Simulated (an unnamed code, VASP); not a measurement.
# One calculation of Zn, two programs

```
Zn
1.0
     2.58116    0.00000    0.00000
     0.00000    2.58116    0.00000
     0.00000    0.00000    2.58116
Zn
1
Direct
  0.00000 0.00000 0.00000
```

Alike in both runs: functional r2SCAN; k mesh 12 × 12 × 12; occupations fermi-dirac, width 0.1 eV; no spin polarisation.

The unnamed code relaxed the structure, and its values are those at the end. VASP's run is a single point on that final structure, the one shown.

```csv
,VASP,unnamed code
version,VASP 6.6.1,unnamed code
potentials or method,"VASP PAW PBE potentials, release 64 (Zn)","plane waves (500 eV) with PAW, scalar-relativistic"
plane-wave cutoff (eV),550,500
valence electrons in the cell,12,12
```

VASP gave:

- pressure (GPa): 0.2

**Question.** Estimate the unnamed code's values.

**Answer.** Pressure (GPa): 0.0.

VASP's potentials were made for PBE, not for r2SCAN.

How long it took:

- unnamed code: 17 s of wall time on 1 thread of an Intel Xeon Platinum 8259CL (Skylake/Cascade Lake), started by `dft run input.yaml --threads 1 --pin off --max-ram 3584MiB --backend cpu --events-out ev --progress --plain --runs-dir out`.

Each run was timed once on a host shared with other jobs, which can slow it. The unnamed code's time covers its whole relaxation, of 5 steps. The unnamed code was a development build. These times show the scale of the cost.
